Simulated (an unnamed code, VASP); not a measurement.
## Bi in VASP and in the unnamed code

INCAR

```
SYSTEM = Bi
PREC = Accurate ; ENCUT = 520
EDIFF = 1E-6 ; ISMEAR = -1
SIGMA = 0.02 ; LREAL = .FALSE.
LASPH = .TRUE. ; NELM = 100
ALGO = Normal ; ISIF = 2
LWAVE = .FALSE. ; LCHARG = .TRUE.
LDIPOL = .TRUE. ; IDIPOL = 3
DIPOL = 0.5 0.5 0.324 ; GGA = PE
LELF = .TRUE. ; LVHAR = .TRUE.
LVACPOTAV = .TRUE. ; NBANDS = 38
```

KPOINTS

```
Automatic mesh
0
G
  6 6 1
  0 0 0
```

POSCAR

```
Bi
1.0
    5.2717979656      0.0000000000      0.0000000000
    0.0000000000      4.6552880131      0.0000000000
    0.0000000000      0.0000000000     29.3597916812
Bi
4
Direct
    0.0563923798      0.0000000000      0.3735162676
    0.4436076202      0.5000000000      0.3735162676
    0.5563923798      0.5000000000      0.2736272887
    0.9436076202      0.0000000000      0.2736272887
```

Input for the unnamed code:

```yaml
crystal:
  lattice:
    - [5.2717979656, 0.0, 0.0]
    - [0.0, 4.6552880131, 0.0]
    - [0.0, 0.0, 29.3597916812]
  atoms:
    - { symbol: Bi, position: [0.0563923798, 0.0, 0.3735162676] }
    - { symbol: Bi, position: [0.4436076202, 0.5, 0.3735162676] }
    - { symbol: Bi, position: [0.5563923798, 0.5, 0.2736272887] }
    - { symbol: Bi, position: [0.9436076202, 0.0, 0.2736272887] }
  periodic: [true, true, false]
kpoints:
  mp_grid: { grid: [6, 6, 1] }
  band_path:
    path:
      - [0.0, 0.0, 0.0]
      - [0.5, 0.0, 0.0]
      - [0.5, 0.5, 0.0]
      - [0.0, 0.5, 0.0]
      - [0.4, 0.0, 0.0]
      - [0.379476, -0.03068, 0.0]
    npoints: 1
hamiltonian:
  xc: pbe
scf:
  occupations: { method: fermi_dirac, width: 0.02 }
  n_extra_bands: 5
output:
  forces: true
  stress: true
  eigenvalues: true
```

Change from the starting cell: hydrostatic strain +3.0%.

Alike in both runs: task single point; functional PBE; k mesh 6 × 6 × 1; occupations fermi-dirac, width 0.02 eV; no spin polarisation.

|  | VASP | unnamed code |
| --- | --- | --- |
| version | VASP 6.6.1 | unnamed code |
| potentials or method | VASP PAW PBE potentials, release 64 (Bi_d) | plane waves, PAW |
| plane-wave cutoff (eV) | 520 | 420 |
| valence electrons in the cell | 60 | 60 |

```csv
,VASP,unnamed code,unnamed code less VASP
rms of the force components (eV/Å),0.123,0.117,-0.0055
```

Atom by atom the forces differ by 0.005 eV/Å (rms over components).

Spin-orbit coupling is off throughout.

Run times:

|  | VASP | unnamed code |
| --- | --- | --- |
| wall time | not given | 8 s |
| run on | 1 core | 4 threads |
| processor | Intel Xeon 8259CL | Intel Xeon Platinum 8488C (Sapphire Rapids) |
| launch command | `mpirun -np 1 vasp_std > vasp.out` | `dft run input.yaml --threads 4 --pin off --max-ram 5529MiB --backend cpu --events-out ev --progress --plain --runs-dir out` |

Each run was timed once on a shared host, so it is rough. A time includes anything else that the run computed. The unnamed code was a development build. These times show the scale of the cost.
